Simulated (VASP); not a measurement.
NbWS4: single point with PBE

Crystal: NbWS4.

```
CELL_PARAMETERS angstrom
-0.00005 3.27214 -0.01348
-2.00021 -0.02809 6.76549
11.39871 -0.00059 0.07127
ATOMIC_POSITIONS crystal
Nb 0.99994 0.00030 0.49809
Nb 0.00014 0.99949 0.99795
W 0.50002 0.99991 0.25203
W 0.49999 0.00021 0.75204
S 0.49589 0.76905 0.37441
S 0.49607 0.76862 0.87399
S 0.50382 0.23145 0.45356
S 0.50408 0.23094 0.95376
S 0.99610 0.77312 0.13069
S 0.99601 0.77364 0.63057
S 0.00399 0.22635 0.20832
S 0.00395 0.22693 0.70858
```

| Quantity | Value |
| --- | --- |
| Program | VASP 6.6.1 |
| Task | single point |
| Functional | PBE |
| Potentials or basis | VASP PAW PBE potentials, release 64 (Nb_sv, W_sv, S) |
| Cutoff | 500 eV |
| k mesh | 6 × 4 × 2 |
| Occupations | gaussian, width 0.2 eV |
| Spin | no spin polarisation |

* Pressure: -0.2 GPa
* Largest force: 0.022 eV/Å
* Band gap on the k mesh: zero (bands 51 and 52 overlap by 0.81 eV)

Forces in eV/Å, atoms in the order of the input:
```
Nb   0.015 -0.002  0.001
Nb   0.014 -0.003  0.007
W   -0.019 -0.001 -0.005
W   -0.018  0.000 -0.007
S    0.009  0.003  0.009
S    0.016  0.002  0.008
S    0.014  0.003 -0.009
S    0.010  0.000 -0.006
S   -0.012  0.002  0.016
S   -0.006  0.003  0.015
S   -0.010 -0.003 -0.011
S   -0.013 -0.003 -0.017
```

Levels at points of the mesh, in eV from the Fermi level:
```
           k point  band 49  band 50  band 51  band 52  band 53  band 54
(0.00, 0.00, 0.00)    -0.52    -0.45    -0.11     0.32     2.37     2.57
(0.50, 0.00, 0.00)    -0.46    -0.44    -0.30    -0.19     2.28     2.63
(0.00, 0.50, 0.00)    -0.51    -0.50    -0.15     0.93     2.59     2.63
(0.50, 0.50, 0.00)    -0.40    -0.38    -0.29    -0.23     2.42     2.62
(0.00, 0.00, 0.50)    -0.66    -0.66     0.27     0.27     2.59     2.59
(0.50, 0.00, 0.50)    -0.34    -0.34    -0.27    -0.27     2.47     2.47
(0.00, 0.50, 0.50)    -0.68    -0.68     0.54     0.54     2.68     2.68
(0.50, 0.50, 0.50)    -0.29    -0.29    -0.24    -0.24     2.51     2.51
```

Wall time 12 min on 1 thread of Oxide Virtual Turin-like Processor, on a shared host, peak memory 0.49 GiB.

Caveat: spin-orbit coupling is left out, which moves the levels of the heavy elements.
